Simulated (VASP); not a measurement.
# MnS (Fm-3m) in VASP: settings compared

Aim: see how the results for MnS move with the level of theory and the settings. Levels: PBE exchange alone, RPBE. Tasks: single point.

All numbers are computed with VASP 6.6.1; they aren't measurements. Logs are shortened: lines on timing, memory, paths and dates and some standing lists are left out, and cuts for length are marked.

### Step 1. The cell of the first run

The structure is cubic, space group Fm-3m (No. 225). The conventional cell has a = 5.209 Å, b = 5.209 Å, c = 5.209 Å, α = 90.00°, β = 90.00°, γ = 90.00°. Within 3.4 Å of Mn (site symmetry m-3m) lie 6 S at 2.60 Å. S (site symmetry m-3m) has 6 Mn at 2.60 Å within 3.4 Å.

### Step 2. Single point, PBE exchange alone, collinear spin, ferromagnetic start

Input file INCAR:

```
SYSTEM = MnS
PREC = Accurate
ENCUT = 520
EDIFF = 1E-6
ISMEAR = -1
SIGMA = 0.05
LREAL = .FALSE.
LASPH = .TRUE.
NELM = 150
ALGO = Normal
ISIF = 2
LWAVE = .FALSE.
LCHARG = .FALSE.
ISPIN = 2
MAGMOM = 4 0
LORBIT = 11
LMAXMIX = 4
GGA = PE
ALDAC = 0.0
AGGAC = 0.0
NBANDS = 20
```

Input file KPOINTS:

```
Automatic mesh
0
G
  9 9 9
  0 0 0
```

Input file POSCAR:

```
MnS
1.0
    0.0000000000      2.6045000000      2.6045000000
    2.6045000000      0.0000000000      2.6045000000
    2.6045000000      2.6045000000      0.0000000000
Mn S
1 1
Direct
    0.0000000000      0.0000000000      0.0000000000
    0.5000000000      0.5000000000      0.5000000000
```

Potentials or basis: VASP PAW PBE potentials, release 64 (Mn_pv, S).

On the command line:

```
$ cat potpaw_PBE.64/Mn_pv/POTCAR potpaw_PBE.64/S/POTCAR > POTCAR
$ mpirun -np 1 vasp_std > vasp.out
```

OUTCAR:

```text
SYSTEM = MnS
   PREC = Accurate
   ENCUT = 520
   EDIFF = 1E-6
   ISMEAR = -1
   LREAL = .FALSE.
   LASPH = .TRUE.
   NELM = 150
   ISIF = 2
   ISPIN = 2
   LORBIT = 11
   GGA = PE

 ion  position               nearest neighbor table
   1  0.000  0.000  0.000-   2 2.60   2 2.60   2 2.60   2 2.60   2 2.60   2 2.60
   2  0.500  0.500  0.500-   1 2.60   1 2.60   1 2.60   1 2.60   1 2.60   1 2.60

  LATTYP: Found a face centered cubic cell.
 ALAT       =     5.2090000000

  Lattice vectors:

 A1 = (   0.0000000000,   2.6045000000,   2.6045000000)
 A2 = (   2.6045000000,   0.0000000000,   2.6045000000)
 A3 = (   2.6045000000,   2.6045000000,   0.0000000000)

Analysis of symmetry for initial positions (statically):
=====================================================================
 Subroutine PRICEL returns:
 Original cell was already a primitive cell.

 Routine SETGRP: Setting up the symmetry group for a
 face centered cubic supercell.

 Subroutine GETGRP returns: Found 48 space group operations
 (whereof 48 operations were pure point group operations)
 out of a pool of 48 trial point group operations.

The static configuration has the point symmetry O_h .

Analysis of symmetry for dynamics (positions and initial velocities):
=====================================================================
 Subroutine PRICEL returns:
 Original cell was already a primitive cell.

 Routine SETGRP: Setting up the symmetry group for a
 face centered cubic supercell.

 Subroutine GETGRP returns: Found 48 space group operations
 (whereof 48 operations were pure point group operations)
 out of a pool of 48 trial point group operations.

The dynamic configuration has the point symmetry O_h .

Analysis of structural, dynamic, and magnetic symmetry:
=====================================================================
 Subroutine PRICEL returns:
 Original cell was already a primitive cell.

 Routine SETGRP: Setting up the symmetry group for a
 face centered cubic supercell.

 Subroutine GETGRP returns: Found 48 space group operations
 (whereof 48 operations were pure point group operations)
 out of a pool of 48 trial point group operations.

The overall configuration has the point symmetry O_h .

 Subroutine INISYM returns: Found 48 space group operations
 (whereof 48 operations are pure point group operations),
 and found     1 'primitive' translations

[... 115 lines left out ...]
  volume/ion in A,a.u.               =      17.67       119.23
  Fermi-wavevector in a.u.,A,eV,Ry     =   1.331246  2.515690 24.112464  1.772216
  Thomas-Fermi vector in A             =   2.460272
   LORBIT       =     11    0 simple, 1 ext, 2 COOP (PROOUT), +10 PAW based schemes
   GGA     = PE    functional components
   LHFCALC =     F    Hartree Fock is set to
   AEXX    =    0.0000 exact exchange contribution
   IVDW    =     0    specifies the selected vdW correction
   LEPSILON=     F    determine dielectric tensor
   LRPA    =     F    only Hartree local field effects (RPA)
 spin polarized calculation
  energy-cutoff  :      520.00
  volume of cell :       35.33
 maximum number of plane-waves:       963
   NGX = 13   NGY = 13   NGZ = 13

 number of electron      18.9999989 magnetization       4.8589223

 Free energy of the ion-electron system (eV)
  ---------------------------------------------------
  ext. energy  EPLUGINS =         0.00000000
  ---------------------------------------------------
  free energy    TOTEN  =       -11.96751561 eV

  energy without entropy =      -11.96315719  energy(sigma->0) =      -11.96533640

 E-fermi :   8.2490     XC(G=0):  -8.9257

 val. band max:        8.1947401326   @ k =  -0.4444   0.1111   0.0000
 cond. band min:       8.3113535725   @ k =  -0.2222   0.2222   0.0000
 fundamental gap:      0.1166134399
 Fermi energy:         8.2489723151

 spin component 1

 k-point     1 :       0.0000    0.0000    0.0000
  band No.  band energies     occupation
      1     -42.8028      1.00000
      2     -42.8028      1.00000
      3     -42.8028      1.00000
      4      -6.3766      1.00000
      5       4.4632      1.00000
      6       4.4632      1.00000
[... 541 lines left out ...]
     19      22.7807      0.00000
     20      22.7807      0.00000

 [... further k-points ...]

 spin component 2

 k-point     1 :       0.0000    0.0000    0.0000
  band No.  band energies     occupation
      1     -37.6133      1.00000
      2     -37.6133      1.00000
      3     -37.6133      1.00000
      4      -5.9680      1.00000
      5       6.5871      1.00000
      6       6.5871      1.00000
[... 541 lines left out ...]
     19      23.3674      0.00000
     20      23.3674      0.00000

 [... further k-points ...]

------------------------ aborting loop because EDIFF is reached ----------------------------------------

  FORCE on cell =-STRESS in cart. coord.  units (eV):
  Direction    XX          YY          ZZ          XY          YZ          ZX
  --------------------------------------------------------------------------------------
  -------------------------------------------------------------------------------------
  Total        2.8047575      2.8047575      2.8047575     -0.0000000      0.0000000      0.0000000
  in kB      127.1753143    127.1753143    127.1753143     -0.0000000      0.0000000      0.0000000
  external PRESSURE =     127.1753143 kB  Pullay stress =       0.0000000 kB

 VOLUME and BASIS-vectors are now :
 -----------------------------------------------------------------------------
  energy-cutoff  :      520.00
  volume of cell :       35.33
      direct lattice vectors                 reciprocal lattice vectors
     0.000000000  2.604500000  2.604500000    -0.191975427  0.191975427  0.191975427
     2.604500000  0.000000000  2.604500000     0.191975427 -0.191975427  0.191975427
     2.604500000  2.604500000  0.000000000     0.191975427  0.191975427 -0.191975427

 POSITION                                       TOTAL-FORCE (eV/Angst)
 -----------------------------------------------------------------------------------
      0.00000      0.00000      0.00000         0.000000     -0.000000     -0.000000
      2.60450      2.60450      2.60450        -0.000000      0.000000      0.000000
 -----------------------------------------------------------------------------------
    total drift:                               -0.000000      0.000000      0.000000

  FREE ENERGIE OF THE ION-ELECTRON SYSTEM (eV)
  ---------------------------------------------------
  free  energy   TOTEN  =       -11.9675156099 eV

  energy  without entropy=      -11.9631571916  energy(sigma->0) =      -11.96533640

 total charge

# of ion       s       p       d       tot
------------------------------------------
    1        0.221   6.167   4.926  11.314
    2        1.336   2.454   0.000   3.790
--------------------------------------------------
tot          1.557   8.621   4.926  15.103

 magnetization (x)

# of ion       s       p       d       tot
------------------------------------------
    1        0.058   0.044   4.283   4.386
    2        0.024   0.078   0.000   0.102
--------------------------------------------------
tot          0.082   0.123   4.283   4.488
```

Wall time 91 s (1 thread of Oxide Virtual Turin-like, shared host); peak memory 0.16 GiB.

Results:

```yaml
Free_energy: -11.9675 eV
Pressure: 12.7 GPa
Net_moment: 4.86 μB per cell
Site_moments: Mn +4.39; S +0.10 μB
Valence_electrons_inside_the_program's_atomic_spheres: Mn 11.31; S 3.79
```

Caveat: the cell stands under pressure; a cell with one magnetic atom can't hold antiferromagnetic order, which such compounds often take; semilocal functionals often make such compounds metallic where correlation or magnetic order opens a gap, which also shifts bond lengths.

### Step 3. Single point, RPBE, collinear spin, ferromagnetic start

This run uses another cell than the first one, of 18.02 Å³/atom.

Input file INCAR:

```
  PREC = Accurate
  ENCUT = 520
  EDIFF = 1E-6
  ISMEAR = -1
  SIGMA = 0.05
  LREAL = F
  LASPH = T
  NELM = 150
  ALGO = Fast
  ISIF = 2
  LWAVE = F
  LCHARG = T
  ISPIN = 2
  MAGMOM = 4 0
  LORBIT = 11
  LMAXMIX = 4
  GGA = RP
  LELF = T
  LVHAR = T
  NBANDS = 20
```

Input file KPOINTS:

```
Automatic mesh
0
Gamma
  9 9 9
```

Input file POSCAR:

```
MnS
1.0
    0.0000000000      2.6217488470      2.6217488470
    2.6217488470      0.0000000000      2.6217488470
    2.6217488470      2.6217488470      0.0000000000
Mn S
1 1
Direct
    0.0000000000      0.0000000000      0.0000000000
    0.5000000000      0.5000000000      0.5000000000
```

Potentials or basis: VASP PAW PBE potentials, release 64 (Mn_pv, S).

On the command line:

```
$ cat potpaw_PBE.64/Mn_pv/POTCAR potpaw_PBE.64/S/POTCAR > POTCAR
$ mpirun -np 1 vasp_std > vasp.out
```

It took 90 s on 1 thread of Oxide Virtual Turin-like, shared host; peak memory 0.15 GiB.

The run converged. Its results:

- Free energy: -13.4646 eV
- Pressure: -0.6 GPa
- Net moment: 4.80 μB per cell
- Site moments: Mn +4.33; S +0.11 μB
- Valence electrons inside the program's atomic spheres: Mn 11.27; S 3.75

Levels at points of the mesh, in eV from the Fermi level:
Spin up:
| k point | band 9 | band 10 | band 11 | band 12 | band 13 | band 14 | band 15 | band 16 |
| --- | --- | --- | --- | --- | --- | --- | --- | --- |
| (0.00, 0.00, 0.00) | -3.38 | -1.88 | -1.88 | -1.88 | 1.61 | 8.49 | 8.49 | 8.49 |
Spin down:
```tsv
k point	band 4	band 5	band 6	band 7	band 8	band 9	band 10	band 11
(0.00, 0.00, 0.00)	-14.17	-1.67	-1.67	-1.67	0.44	0.44	0.44	0.45
```

Caveat: the PAW data sets were made with another functional, which shifts forces and pressure a little; a cell with one magnetic atom can't hold antiferromagnetic order, which such compounds often take; semilocal functionals often make such compounds metallic where correlation or magnetic order opens a gap, which also shifts bond lengths. With open d or f shells a metallic result of RPBE can be an artefact of self-interaction; +U or a hybrid may open a gap.

### Step 4. Single point, PBE exchange alone, collinear spin, ferromagnetic start

This run uses another cell than the first one, of 18.02 Å³/atom.

Input file INCAR:

```
SYSTEM = MnS
PREC = Accurate
ENCUT = 520
EDIFF = 1E-6
ISMEAR = -1
SIGMA = 0.05
LREAL = .False.
LASPH = .True.
NELM = 150
ALGO = Normal
ISIF = 2
LWAVE = .False.
LCHARG = .True.
ISPIN = 2
MAGMOM = 4 0
LORBIT = 11
LMAXMIX = 4
GGA = PE
ALDAC = 0.0
AGGAC = 0.0
LELF = .True.
LVHAR = .True.
NBANDS = 20
```

Input file KPOINTS:

```
regular mesh
0
Gamma
  9 9 9
  0 0 0
```

POSCAR is that of step 3.

Potentials or basis: VASP PAW PBE potentials, release 64 (Mn_pv, S).

On the command line:

```
$ cat potpaw_PBE.64/Mn_pv/POTCAR potpaw_PBE.64/S/POTCAR > POTCAR
$ mpirun -np 1 vasp_std > vasp.out
```

OUTCAR:

```text
SYSTEM = MnS
   PREC = Accurate
   ENCUT = 520
   EDIFF = 1E-6
   ISMEAR = -1
   LREAL = .False.
   LASPH = .True.
   NELM = 150
   ISIF = 2
   ISPIN = 2
   LORBIT = 11
   GGA = PE

 ion  position               nearest neighbor table
   1  0.000  0.000  0.000-   2 2.62   2 2.62   2 2.62   2 2.62   2 2.62   2 2.62
   2  0.500  0.500  0.500-   1 2.62   1 2.62   1 2.62   1 2.62   1 2.62   1 2.62

  LATTYP: Found a face centered cubic cell.
 ALAT       =     5.2434976940

  Lattice vectors:

 A1 = (   0.0000000000,   2.6217488470,   2.6217488470)
 A2 = (   2.6217488470,   0.0000000000,   2.6217488470)
 A3 = (   2.6217488470,   2.6217488470,   0.0000000000)

Analysis of symmetry for initial positions (statically):
=====================================================================
 Subroutine PRICEL returns:
 Original cell was already a primitive cell.

 Routine SETGRP: Setting up the symmetry group for a
 face centered cubic supercell.

[... 750 lines left out ...]
      5       6.3877      1.00000
      6       6.3877      1.00000
[... 541 lines left out ...]
     19      23.0146      0.00000
     20      23.0146      0.00000

 [... further k-points ...]

------------------------ aborting loop because EDIFF is reached ----------------------------------------

  FORCE on cell =-STRESS in cart. coord.  units (eV):
  Direction    XX          YY          ZZ          XY          YZ          ZX
  --------------------------------------------------------------------------------------
  -------------------------------------------------------------------------------------
  Total        2.4853488      2.4853488      2.4853488      0.0000000      0.0000000     -0.0000000
  in kB      110.4828015    110.4828015    110.4828015      0.0000000      0.0000000     -0.0000000
  external PRESSURE =     110.4828015 kB  Pullay stress =       0.0000000 kB

 VOLUME and BASIS-vectors are now :
 -----------------------------------------------------------------------------
  energy-cutoff  :      520.00
  volume of cell :       36.04
      direct lattice vectors                 reciprocal lattice vectors
     0.000000000  2.621748847  2.621748847    -0.190712394  0.190712394  0.190712394
     2.621748847  0.000000000  2.621748847     0.190712394 -0.190712394  0.190712394
     2.621748847  2.621748847  0.000000000     0.190712394  0.190712394 -0.190712394

 POSITION                                       TOTAL-FORCE (eV/Angst)
 -----------------------------------------------------------------------------------
      0.00000      0.00000      0.00000         0.000000     -0.000000      0.000000
      2.62175      2.62175      2.62175        -0.000000      0.000000     -0.000000
 -----------------------------------------------------------------------------------
    total drift:                               -0.000000      0.000000      0.000000

  FREE ENERGIE OF THE ION-ELECTRON SYSTEM (eV)
  ---------------------------------------------------
  free  energy   TOTEN  =       -12.0201547670 eV

  energy  without entropy=      -12.0155826852  energy(sigma->0) =      -12.01786873

 total charge

# of ion       s       p       d       tot
------------------------------------------
    1        0.218   6.161   4.918  11.296
    2        1.336   2.448   0.000   3.784
--------------------------------------------------
tot          1.553   8.609   4.918  15.080

 magnetization (x)

# of ion       s       p       d       tot
------------------------------------------
    1        0.058   0.043   4.308   4.409
    2        0.023   0.079   0.000   0.103
--------------------------------------------------
tot          0.082   0.123   4.308   4.512
```

Wall time 91 s (1 thread of Oxide Virtual Turin-like, shared host); peak memory 0.15 GiB.

What came out:

| Quantity | Value |
| --- | --- |
| Free energy | -12.0202 eV |
| Pressure | 11.0 GPa |
| Net moment | 4.89 μB per cell |
| Site moments | Mn +4.41; S +0.10 μB |
| Valence electrons inside the program's atomic spheres | Mn 11.30; S 3.78 |

Caveat: the cell stands under pressure; a cell with one magnetic atom can't hold antiferromagnetic order, which such compounds often take; semilocal functionals often make such compounds metallic where correlation or magnetic order opens a gap, which also shifts bond lengths.

### Step 5. Summary

```csv
level,cell,gap on the mesh (eV),pressure (GPa),moment (μB)
PBE exchange alone,"a = 3.683 Å, angles 60.0°, 2 atoms",none,12.7,4.86
RPBE,"a = 3.708 Å, angles 60.0°, 2 atoms",none,-0.6,4.80
PBE exchange alone,"a = 3.708 Å, angles 60.0°, 2 atoms",none,11.0,4.89
```

Alike in all rows: task single point; potentials or basis VASP PAW PBE potentials, release 64 (Mn_pv, S); spin collinear, ferromagnetic start; k mesh 9 × 9 × 9; cutoff (eV) 520; smearing fermi-dirac 0.05 eV.

Caveats: a cell with one magnetic atom can't hold antiferromagnetic order, which such compounds often take; semilocal functionals often make such compounds metallic where correlation or magnetic order opens a gap, which also shifts bond lengths; the cell stands under pressure (at least some runs); the PAW data sets were made with another functional, which shifts forces and pressure a little (at least some runs).

Absolute energies hang on the potentials; compare differences alone.

The gap in the log of VASP goes by the Fermi energy; the results here count the filled bands.